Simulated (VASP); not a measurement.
A run of VASP 6.6.1 is set up as follows.

The input INCAR:

```
  PREC = Accurate
  ENCUT = 600
  EDIFF = 1E-6
  ISMEAR = 0
  SIGMA = 0.1
  LREAL = F
  LASPH = T
  NELM = 120
  ALGO = Normal
  ISIF = 2
  LWAVE = F
  LCHARG = F
  GGA = CA
  NBANDS = 22
  GGA_COMPAT = F
```

The input KPOINTS:

```
regular mesh
0
Gamma
  8 8 8
```

Contents of POSCAR:

```
NaScCu
1.0
   -1.7331283087      1.7331283087      4.4048618449
    1.7331283087     -1.7331283087      4.4048618449
    1.7331283087      1.7331283087     -4.4048618449
Na Sc Cu
1 1 1
Direct
    0.6738445600      0.6738445600      0.0000000000
    0.0000000000      0.0000000000      0.0000000000
    0.3261554400      0.3261554400      0.0000000000
```

Potentials or basis: VASP PAW LDA potentials, release 64 (Na_pv, Sc_sv, Cu).

Command:

```sh
$ cat potpaw_LDA.64/Na_pv/POTCAR potpaw_LDA.64/Sc_sv/POTCAR potpaw_LDA.64/Cu/POTCAR > POTCAR
$ mpirun -np 1 vasp_std > vasp.out
```

Question: What does it give for the pressure?

Answer: 2.1 GPa.

Question: Estimate the largest force.

Answer: 1.403 eV/Å.

Forces in eV/Å, atoms in the order of the input:
```
Na   0.000  0.000  0.576
Sc   0.000  0.000 -1.403
Cu   0.000  0.000  0.827
```

Caveat: forces of over 1 eV/Å act on the atoms, so gaps and moduli don't describe the material at rest.

Cost: the LDA single point behind this (3 atoms in its input) took 1.9 min of wall time on one MPI rank of Intel Xeon (Emerald Rapids). The host was shared with other jobs, which can slow a run.
